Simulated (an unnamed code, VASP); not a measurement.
# One calculation of Na, two programs

File POSCAR:

```
Na
1.0
    3.7670009976      0.0000000000      0.0000000000
   -1.8835004988      3.2623185600      0.0000000000
    0.0000000000      0.0000000000      6.1540000000
Na
2
Direct
    0.3678180098      0.7356360196      0.2500000000
    0.6666666667      0.3333333333      0.7500000000
```

The input INCAR.step1:

```
SYSTEM = Na
PREC     = Accurate       ! precision mode
ENCUT    = 520            ! plane-wave cutoff, eV
ISMEAR   = 0              ! smearing method
SIGMA    = 0.15           ! smearing width, eV
LREAL    = .False.        ! projectors in reciprocal space
LASPH    = .True.         ! aspherical terms in the spheres
NELM     = 100            ! most SCF steps
NBANDS   = 14             ! bands
GGA      = PE             ! functional
ALGO     = Normal         ! electronic algorithm
EDIFF    = 1E-4           ! SCF threshold, eV
LWAVE    = .True.         ! write WAVECAR
LCHARG   = .False.        ! write CHGCAR
```

The input INCAR.step2:

```
SYSTEM = Na
PREC     = Accurate       ! precision mode
ENCUT    = 520            ! plane-wave cutoff, eV
EDIFF    = 1E-6           ! SCF threshold, eV
ISMEAR   = 0              ! smearing method
SIGMA    = 0.15           ! smearing width, eV
LREAL    = .False.        ! projectors in reciprocal space
LASPH    = .True.         ! aspherical terms in the spheres
NELM     = 100            ! most SCF steps
ALGO     = Normal         ! electronic algorithm
ISIF     = 2              ! what is computed and relaxed
LWAVE    = .False.        ! write WAVECAR
LCHARG   = .False.        ! write CHGCAR
METAGGA  = R2SCAN         ! meta-GGA
LMIXTAU  = .True.       
NBANDS   = 14             ! bands
ISTART   = 1
```

Contents of KPOINTS:

```
Automatic mesh
0
Gamma
  12 12 8
  0 0 0
```

Input for the unnamed code:

```yaml
crystal:
  lattice:
    - [3.7670009976, 0.0, 0.0]
    - [-1.8835004988, 3.26231856, 0.0]
    - [0.0, 0.0, 6.154]
  atoms:
    - { symbol: Na, position: [0.3678180098, 0.7356360196, 0.25] }
    - { symbol: Na, position: [0.6666666667, 0.3333333333, 0.75] }
basis:
  ecutwfc: 500
kpoints:
  mp_grid: { grid: [12, 12, 8] }
hamiltonian:
  xc: r2scan
scf:
  occupations: { method: gaussian, width: 0.15 }
output:
  forces: true
  stress: true
  eigenvalues: true
```

Alike in both runs: task single point; functional r2SCAN; k mesh 12 × 12 × 8; occupations gaussian, width 0.15 eV; no spin polarisation.

```csv
,VASP,unnamed code
version,VASP 6.6.1,unnamed code
potentials or method,"VASP PAW PBE potentials, release 64 (Na_pv)","scalar-relativistic, plane waves, PAW"
plane-wave cutoff (eV),520,500
valence electrons in the cell,14,18
```

```csv
,VASP,unnamed code,unnamed code less VASP
gap on the k mesh at the Fermi level (eV),none,none,-
pressure (GPa),0.0,0.0,-0.04
"traceless stress, the component that is largest in VASP (GPa)",0.17,0.19,+0.012
rms of the force components (eV/Å),0.023,0.020,-0.0032
```

VASP's potentials were made for PBE, not for r2SCAN. Atom by atom the forces differ by 0.003 eV/Å (rms over components). A gap of «none» marks a metal or a gap that the smearing closes. VASP's potentials hold 14 valence electrons a cell and the unnamed code's 18, so a difference there can come from the potentials and not from the codes.

Cost of the runs:

- unnamed code: 20 s of wall time on 1 thread of an Arm Neoverse V2, started by `dft run input.yaml --threads 1 --pin off --max-ram 2560MiB --backend cpu --events-out ev --progress --plain --runs-dir out`.

Each run was timed once on a host shared with other jobs, which can slow it. A time includes anything else that the run computed. The unnamed code was a development build. These times show the scale of the cost.
